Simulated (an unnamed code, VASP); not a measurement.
# One calculation of AsRu, two programs

File INCAR:

```
SYSTEM = AsRu
PREC = Accurate ; ENCUT = 500
EDIFF = 1E-6 ; ISMEAR = -1
SIGMA = 0.1 ; LREAL = .FALSE.
LASPH = .TRUE. ; NELM = 120
ALGO = Normal ; ISIF = 2
LWAVE = .FALSE. ; LCHARG = .FALSE.
NBANDS = 48 ; GGA_COMPAT = .FALSE.
```

File KPOINTS:

```
Automatic mesh
0
G
  5 8 5
  0 0 0
```

File POSCAR:

```
AsRu
1.0
    5.8622339590      0.0000000000      0.0000000000
    0.0000000000      3.4190240146      0.0000000000
    0.0000000000      0.0000000000      6.5139551667
As Ru
4 4
Direct
    0.6962201500      0.2500000000      0.0699048100
    0.3037798500      0.7500000000      0.9300951900
    0.1962201500      0.2500000000      0.4300951900
    0.8037798500      0.7500000000      0.5699048100
    0.4945708900      0.2500000000      0.7044635600
    0.5054291100      0.7500000000      0.2955364400
    0.9945708900      0.2500000000      0.7955364400
    0.0054291100      0.7500000000      0.2044635600
```

Input for the unnamed code:

```yaml
crystal:
  lattice:
    - [5.862233958973887, 0.0, 0.0]
    - [0.0, 3.4190240145566206, 0.0]
    - [0.0, 0.0, 6.513955166707681]
  atoms:
    - { symbol: As, position: [0.69622015, 0.25, 0.06990481] }
    - { symbol: As, position: [0.30377985, 0.75, 0.93009519] }
    - { symbol: As, position: [0.19622015, 0.25, 0.43009519] }
    - { symbol: As, position: [0.80377985, 0.75, 0.56990481] }
    - { symbol: Ru, position: [0.49457089, 0.25, 0.70446356] }
    - { symbol: Ru, position: [0.50542911, 0.75, 0.29553644] }
    - { symbol: Ru, position: [0.99457089, 0.25, 0.79553644] }
    - { symbol: Ru, position: [0.00542911, 0.75, 0.20446356] }
basis:
  ecutwfc: 500.0
kpoints:
  mp_grid:
    grid: [5, 8, 5]
hamiltonian:
  xc: lda
  pseudopotentials:
    kind: paw
scf:
  occupations:
    method: fermi_dirac
    width: 0.1
output:
  stress: true
```

Alike in both runs: task single point; functional LDA; k mesh 5 × 8 × 5; occupations fermi-dirac, width 0.1 eV; no spin polarisation.

|  | VASP | unnamed code |
| --- | --- | --- |
| version | VASP 6.6.1 | unnamed code |
| potentials or method | VASP PAW LDA potentials, release 64 (As, Ru_pv), cutoff 500 eV | plane waves, PAW |
| valence electrons in the cell | 76 | 124 |

VASP gave:

* pressure (GPa): -18.1
* traceless stress, the component that is largest in VASP (GPa): 2.10

Task: Which values does the unnamed code return?

Result: Pressure (GPa): -18.6; traceless stress, the component that is largest in VASP (GPa): 2.16.

LDA's correlation is that of Perdew and Zunger in VASP and of Perdew and Wang (1992) in the unnamed code. VASP's potentials hold 76 valence electrons a cell and the unnamed code's 124, so a difference there can come from the potentials and not from the codes.
